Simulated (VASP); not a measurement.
# Ge (Fd-3m) in VASP: elastic constants with PBE

Aim: the elastic constants of Ge with PBE.

All numbers are computed with VASP 6.6.1; they aren't measurements. Logs are shortened: lines on timing, memory, paths and dates and some standing lists are left out, and cuts for length are marked.

### 1 The cell of the first run

Symmetry: Fd-3m, No. 227, cubic system. The conventional cell has a = 5.508 Å, b = 5.508 Å, c = 5.508 Å, α = 90.00°, β = 90.00°, γ = 90.00°. Within 3.2 Å of Ge (site symmetry -43m) lie 4 Ge at 2.39 Å.

### 2 Elastic constants, PBE

INCAR reads:

```
ALGO = Normal ; EDIFF = 1E-8
ENCUT = 600 ; GGA = PE
IBRION = 6 ; ISIF = 3
ISMEAR = 0 ; LASPH = True
LCHARG = False ; LREAL = False
LWAVE = False ; NELM = 100
NFREE = 2 ; NSW = 1
POTIM = 0.015 ; PREC = Accurate
SIGMA = 0.01
```

KPOINTS reads:

```
k-points
0
Gamma
  14 14 14
```

POSCAR reads:

```
Ge
1.0
    0.0000000000      2.7540800745      2.7540800745
    2.7540800745      0.0000000000      2.7540800745
    2.7540800745      2.7540800745      0.0000000000
Ge
2
Direct
    0.5000000000      0.5000000000      0.5000000000
    0.7500000000      0.7500000000      0.7500000000
```

Potentials or basis: VASP PAW PBE potentials, release 64 (Ge_d).

Run with:

```bash
cat potpaw_PBE.64/Ge_d/POTCAR > POTCAR
mpirun -np 1 vasp_std > vasp.out
```

OUTCAR:

```text
EDIFF = 1E-8
   ENCUT = 600
   GGA = PE
   IBRION = 6
   ISIF = 3
   ISMEAR = 0
   LASPH = True
   LREAL = False
   NELM = 100
   NFREE = 2
   NSW = 1
   POTIM = 0.015
   PREC = Accurate

 ion  position               nearest neighbor table
   1  0.500  0.500  0.500-   2 2.39   2 2.39   2 2.39   2 2.39
   2  0.750  0.750  0.750-   1 2.39   1 2.39   1 2.39   1 2.39

  LATTYP: Found a face centered cubic cell.
 ALAT       =     5.5081601490

  Lattice vectors:

 A1 = (   0.0000000000,   2.7540800745,   2.7540800745)
 A2 = (   2.7540800745,   0.0000000000,   2.7540800745)
 A3 = (   2.7540800745,   2.7540800745,   0.0000000000)

Analysis of symmetry for initial positions (statically):
=====================================================================
 Subroutine PRICEL returns:
 Original cell was already a primitive cell.

 Routine SETGRP: Setting up the symmetry group for a
 face centered cubic supercell.

 Subroutine GETGRP returns: Found 48 space group operations
 (whereof 24 operations were pure point group operations)
 out of a pool of 48 trial point group operations.

The static configuration has the point symmetry T_d .
 The point group associated with its full space group is O_h .

Analysis of symmetry for dynamics (positions and initial velocities):
=====================================================================
 Subroutine PRICEL returns:
 Original cell was already a primitive cell.

 Routine SETGRP: Setting up the symmetry group for a
 face centered cubic supercell.

 Subroutine GETGRP returns: Found 48 space group operations
 (whereof 24 operations were pure point group operations)
 out of a pool of 48 trial point group operations.

The dynamic configuration has the point symmetry T_d .
 The point group associated with its full space group is O_h .

 Subroutine INISYM returns: Found 48 space group operations
 (whereof 24 operations are pure point group operations),
 and found     1 'primitive' translations

----------------------------------------------------------------------------------------

                                     Primitive cell

  volume of cell :      41.7792

  direct lattice vectors                    reciprocal lattice vectors
     0.000000000  2.754080075  2.754080075    -0.181548824  0.181548824  0.181548824
     2.754080075  0.000000000  2.754080075     0.181548824 -0.181548824  0.181548824
     2.754080075  2.754080075  0.000000000     0.181548824  0.181548824 -0.181548824

  length of vectors
     3.894857393  3.894857393  3.894857393     0.314451788  0.314451788  0.314451788

  position of ions in fractional coordinates (direct lattice)
     0.500000000  0.500000000  0.500000000
     0.750000000  0.750000000  0.750000000

  ion indices of the primitive-cell ions
   primitive index   ion index
                 1           1
                 2           2

----------------------------------------------------------------------------------------

 KPOINTS: k-points

Automatic generation of k-mesh.
 Grid dimensions read from file:
 generate k-points for:   14   14   14

 Generating k-lattice:

  Cartesian coordinates                     Fractional coordinates (reciprocal lattice)
    -0.012967773  0.012967773  0.012967773     0.071428571  0.000000000  0.000000000
     0.012967773 -0.012967773  0.012967773     0.000000000  0.071428571  0.000000000
     0.012967773  0.012967773 -0.012967773     0.000000000  0.000000000  0.071428571

  Length of vectors
     0.022460842  0.022460842  0.022460842

  Shift w.r.t. Gamma in fractional coordinates (k-lattice)
[... 51 lines left out ...]
   NELM   =    100;   NELMIN=  2; NELMDL= -5     # of ELM steps
   EDIFF  = 0.1E-07   stopping-criterion for ELM
   LREAL  =      F    real-space projection
   EDIFFG = 0.1E-06   stopping-criterion for IOM
   NSW    =     61    number of steps for IOM
   IBRION =      6    ionic relax: 0-MD 1-quasi-New 2-CG
   NFREE  =      2    steps in history (QN), initial steepest desc. (CG)
   ISIF   =      3    stress and relaxation
   ISYM   =      2    0-nonsym 1-usesym 2-fastsym
   POTIM  = 0.0150    time-step for ionic-motion
   TEBEG  =    0.0;   TEEND  =   0.0 temperature during run
   PSTRESS=    0.0 pullay stress
   NELECT =      28.0000    total number of electrons
   NUPDOWN=      -1.0000    fix difference up-down
   EMIN   =  10.00;   EMAX   =-10.00  energy-range for DOS
   EFERMI =   0.00;   METHOD = LEGACY
   ISMEAR =     0;   SIGMA  =   0.01  broadening in eV -4-tet -1-fermi 0-gaus
   EFERMI_NEDOS =   21; number of points for ismear=-14 and -15
   IALGO  =     38    algorithm
   IMIX   =      4    mixing-type and parameters
     AMIX     =   0.40;   BMIX     =  1.00
     AMIX_MAG =   1.60;   BMIX_MAG =  1.00
  volume/ion in A,a.u.               =      20.89       140.97
  Fermi-wavevector in a.u.,A,eV,Ry     =   1.432653  2.707321 27.925876  2.052494
  Thomas-Fermi vector in A             =   2.552257
   LORBIT       =      0    0 simple, 1 ext, 2 COOP (PROOUT), +10 PAW based schemes
   GGA     = PE    functional components
   LHFCALC =     F    Hartree Fock is set to
   AEXX    =    0.0000 exact exchange contribution
   IVDW    =     0    specifies the selected vdW correction
   LEPSILON=     F    determine dielectric tensor
   LRPA    =     F    only Hartree local field effects (RPA)
 finite differences with symmetry
 non-spin polarized calculation
 Gauss-broadening in eV      SIGMA  =   0.01
  energy-cutoff  :      600.00
  volume of cell :       41.78
 maximum number of plane-waves:      1411
   NGX = 15   NGY = 15   NGZ = 15

--------------------------------------- Ionic step        1  -------------------------------------------

 number of electron      27.9999998 magnetization

 Free energy of the ion-electron system (eV)
  ---------------------------------------------------
  ext. energy  EPLUGINS =         0.00000000
  ---------------------------------------------------
  free energy    TOTEN  =        -8.85620487 eV

  energy without entropy =       -8.85620487  energy(sigma->0) =       -8.85620487

------------------------ aborting loop because EDIFF is reached ----------------------------------------

  FORCE on cell =-STRESS in cart. coord.  units (eV):
  Direction    XX          YY          ZZ          XY          YZ          ZX
  --------------------------------------------------------------------------------------
  -------------------------------------------------------------------------------------
  Total        2.8525988      2.8525988      2.8525988     -0.0000000      0.0000000      0.0000000
  in kB      109.3935206    109.3935206    109.3935206     -0.0000000      0.0000000      0.0000000
  external PRESSURE =     109.3935206 kB  Pullay stress =       0.0000000 kB
[... 89 lines left out ...]
  FREE ENERGIE OF THE ION-ELECTRON SYSTEM (eV)
  ---------------------------------------------------
  free  energy   TOTEN  =        -8.8087748397 eV

  energy  without entropy=       -8.8087748397  energy(sigma->0) =       -8.80877484

[... ionic steps 4 to 12 ...]

--------------------------------------- Ionic step       13  -------------------------------------------

 number of electron      27.9999998 magnetization

------------------------ aborting loop because EDIFF is reached ----------------------------------------
[... 67 lines left out ...]
--------------------------------------- Ionic step       15  -------------------------------------------

 number of electron      27.9999998 magnetization

 Free energy of the ion-electron system (eV)
  ---------------------------------------------------
  ext. energy  EPLUGINS =         0.00000000
  ---------------------------------------------------
  free energy    TOTEN  =        -8.85465584 eV

  energy without entropy =       -8.85465584  energy(sigma->0) =       -8.85465584

 E-fermi :   5.9345     XC(G=0): -10.3129

 val. band max:        5.8867896234   @ k =   0.0000   0.0000   0.0000
 cond. band min:       6.2341818088   @ k =   0.5000   0.0000   0.0000
 fundamental gap:      0.3473921855
 Fermi energy:         5.9344924581

 k-point     1 :       0.0000    0.0000    0.0000
  band No.  band energies     occupation
      1     -19.1410      2.00000
      2     -19.1369      2.00000
      3     -19.1325      2.00000
      4     -19.0940      2.00000
      5     -19.0938      2.00000
      6     -18.8377      2.00000
[... 481 lines left out ...]
      5     -19.0296      2.00000
      6     -18.9138      2.00000
[... 10 lines left out ...]
     17      10.8334      0.00000
     18      10.9205      0.00000

 [... further k-points ...]

------------------------ aborting loop because EDIFF is reached ----------------------------------------

  FORCE on cell =-STRESS in cart. coord.  units (eV):
  Direction    XX          YY          ZZ          XY          YZ          ZX
  --------------------------------------------------------------------------------------
  -------------------------------------------------------------------------------------
  Total        2.8518113      2.8557016      2.8557016      0.0000000     -0.1860975      0.0000000
  in kB      109.3633208    109.5125078    109.5125078      0.0000000     -7.1366024      0.0000000
  external PRESSURE =     109.4627788 kB  Pullay stress =       0.0000000 kB
[... 17 lines left out ...]
  FREE ENERGIE OF THE ION-ELECTRON SYSTEM (eV)
  ---------------------------------------------------
  free  energy   TOTEN  =        -8.8546558444 eV

  energy  without entropy=       -8.8546558444  energy(sigma->0) =       -8.85465584

 INTERNAL STRAIN TENSORS FROM STRAINED CELLS
 ============================================

 INTERNAL STRAIN TENSOR FOR ION    1 for displacements in x,y,z  (eV/Angst):
          X           Y           Z          XY          YZ          ZX
  --------------------------------------------------------------------------------
  x     0.00000     0.00000     0.00000    -0.00000    12.41073     0.00000
  y    -0.00000    -0.00000     0.00000     0.00000     0.00000    12.41114
  z    -0.00000     0.00000     0.00000    12.41071     0.00000    -0.00000

 INTERNAL STRAIN TENSORS FROM DISPLACED ATOMS
 ============================================

 INTERNAL STRAIN TENSOR FOR ION    1 for displacements in x,y,z  (eV/Angst):
          X           Y           Z          XY          YZ          ZX
  --------------------------------------------------------------------------------
  x     0.00000    -0.00000    -0.00000     0.00000    12.40893     0.00000
  y    -0.00000     0.00000    -0.00000     0.00000     0.00000    12.40893
  z    -0.00000    -0.00000     0.00000    12.40893     0.00000     0.00000

 INTERNAL STRAIN TENSOR FOR ION    2 for displacements in x,y,z  (eV/Angst):
          X           Y           Z          XY          YZ          ZX
  --------------------------------------------------------------------------------
  x    -0.00000     0.00000     0.00000     0.00000   -12.40893     0.00000
  y     0.00000    -0.00000     0.00000     0.00000     0.00000   -12.40893
  z     0.00000     0.00000    -0.00000   -12.40893     0.00000     0.00000

 Eigenvectors and eigenvalues of the dynamical matrix
 ----------------------------------------------------

   1 f  =    9.628409 THz    60.497080 2PiTHz  321.169166 cm-1    39.819884 meV
             X         Y         Z           dx          dy          dz
      2.754080  2.754080  2.754080     0.000000   -0.707107    0.000000
      4.131120  4.131120  4.131120     0.000000    0.707107    0.000000
[... 21 lines left out ...]
   6 f  =    0.000000 THz     0.000000 2PiTHz    0.000000 cm-1     0.000000 meV
             X         Y         Z           dx          dy          dz
      2.754080  2.754080  2.754080     0.000000    0.000000    0.707107
      4.131120  4.131120  4.131120     0.000000    0.000000    0.707107

--------------------------------------------------------------------------------------------------------

 ELASTIC MODULI CONTR FROM IONIC RELAXATION (kBar)
 Direction    XX          YY          ZZ          XY          YZ          ZX
 --------------------------------------------------------------------------------
 XX          -0.0000      0.0000      0.0000      0.0000     -0.0000      0.0000
 YY           0.0000     -0.0000      0.0000      0.0000      0.0000     -0.0000
 ZZ           0.0000      0.0000     -0.0000     -0.0000      0.0000      0.0000
 XY           0.0000      0.0000     -0.0000   -428.7907      0.0000      0.0000
 YZ          -0.0000      0.0000      0.0000      0.0000   -428.7907      0.0000
 ZX           0.0000     -0.0000      0.0000      0.0000      0.0000   -428.7907
 --------------------------------------------------------------------------------

 TOTAL ELASTIC MODULI (kBar)
 Direction    XX          YY          ZZ          XY          YZ          ZX
 --------------------------------------------------------------------------------
 XX        1457.3432    719.7211    719.7211      0.0000     -0.0000      0.0000
 YY         719.7211   1457.3432    719.7211      0.0000      0.0000     -0.0000
 ZZ         719.7211    719.7211   1457.3432     -0.0000      0.0000      0.0000
 XY           0.0000      0.0000     -0.0000    680.6807     -0.0000      0.0000
 YZ          -0.0000      0.0000      0.0000     -0.0000    680.6807      0.0000
 ZX           0.0000     -0.0000      0.0000      0.0000      0.0000    680.6807
 --------------------------------------------------------------------------------
```

Run time: 1.8 h. Hardware: 1 thread of Oxide Virtual Turin-like, shared host; peak memory 0.94 GiB.

Results:

```yaml
Elastic_constants_C11_C12_C44: 157, 83, 68 GPa
Voigt_bulk_modulus: 107 GPa
Highest_phonon_frequency_at_Γ: 321 cm⁻¹
```

Phonon frequencies in cm⁻¹ (negative: imaginary):
| q point | frequencies |
| --- | --- |
| (0.000, 0.000, 0.000) | 0 0 0 321 321 321 |

Elastic tensor in Voigt notation (GPa, in the Cartesian axes of the cell as first typed):
```
157  83  83   0   0   0
 83 157  83   0   0   0
 83  83 157   0   0   0
  0   0   0  68   0   0
  0   0   0   0  68   0
  0   0   0   0   0  68
```

Clamped-ion elastic tensor (GPa):
```
157  83  83   0   0   0
 83 157  83   0   0   0
 83  83 157   0   0   0
  0   0   0 111   0   0
  0   0   0   0 111   0
  0   0   0   0   0 111
```

Pressure term: the cell is under a pressure of 10.9 GPa, the mean of the first three numbers on OUTCAR's first "in kB" line. By the convention of its IBRION = 6 tables, VASP leaves the pressure out of the nine constants of the upper-left block (C11, C12, …, C33). The slopes of stress against strain, which give the moduli and decide stability, include it. So 10.9 GPa was added to those nine, and the others, such as C44, are unchanged. That makes C11 157 GPa in place of 146, and the Voigt bulk modulus 107 GPa in place of 97. The table in the OUTCAR excerpt is as VASP printed it.

Caveat: the cell is under stress, which shifts elastic constants.
